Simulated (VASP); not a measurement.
Input of a VASP 6.6.1 run:

Contents of INCAR:

```
ALGO     = Normal         # electronic algorithm
EDIFF    = 1E-8           # SCF threshold, eV
ENCUT    = 500            # plane-wave cutoff, eV
GGA      = VW             # functional
GGA_COMPAT= False        
IBRION   = 6              # ionic algorithm
ISIF     = 3              # what is computed and relaxed
ISMEAR   = 0              # smearing method
LASPH    = True           # aspherical terms in the spheres
LCHARG   = True           # write CHGCAR
LREAL    = False          # projectors in reciprocal space
LWAVE    = False          # write WAVECAR
NBANDS   = 12             # bands
NELM     = 120            # most SCF steps
NFREE    = 2            
NSW      = 1              # ionic steps
POTIM    = 0.015          # step
PREC     = Accurate       # precision mode
SIGMA    = 0.05           # smearing width, eV
```

The input KPOINTS:

```
k-points
0
Gamma
  7 7 7
```

The input POSCAR:

```
Hg
1.0
   -1.8767364350      1.8767364350      1.9168448550
    1.8767364350     -1.8767364350      1.9168448550
    1.8767364350      1.8767364350     -1.9168448550
Hg
1
Direct
    0.5000000000      0.5000000000      0.0000000000
```

Potentials or basis: VASP PAW PBE potentials, release 64 (Hg).

The run is started by

```bash
$ cat potpaw_PBE.64/Hg/POTCAR > POTCAR
$ mpirun -np 1 vasp_std > vasp.out
```

What does it give for the Voigt bulk modulus?

15 GPa.

Elastic tensor in Voigt notation (GPa, in the Cartesian axes of the cell as first typed):
```
 15  15  14   0   0   0
 15  15  14   0   0   0
 14  14  18   0   0   0
  0   0   0  -9   0   0
  0   0   0   0  -9   0
  0   0   0   0   0 -10
```

On the elastic constants: the cell is under a tension of 5.0 GPa (a pressure of −5.0 GPa), the mean of the first three numbers on OUTCAR's first "in kB" line. VASP's IBRION = 6 tables leave the pressure out of the nine constants of the upper-left block (C11, C12, …, C33). This is a convention, and it matters only for a stressed cell: the moduli and the test of stability need the slopes of stress against strain, which include it. So 5.0 GPa was taken from those nine, and the others, such as C44, are unchanged. That makes C11 15 GPa in place of 20, and the Voigt bulk modulus 15 GPa in place of 20.

Caveat: the cell is under stress, which shifts elastic constants; the elastic tensor has a negative eigenvalue, so either the cell is unstable as it stands or the mesh is too thin; the PAW data sets were made with another functional, which shifts forces and pressure a little.

Cost: the SVWN5 elastic-constant run behind this took 1.8 min of wall time on one MPI rank of Intel Xeon Platinum 8259CL (Skylake/Cascade Lake). The host was shared, so the time is rough.
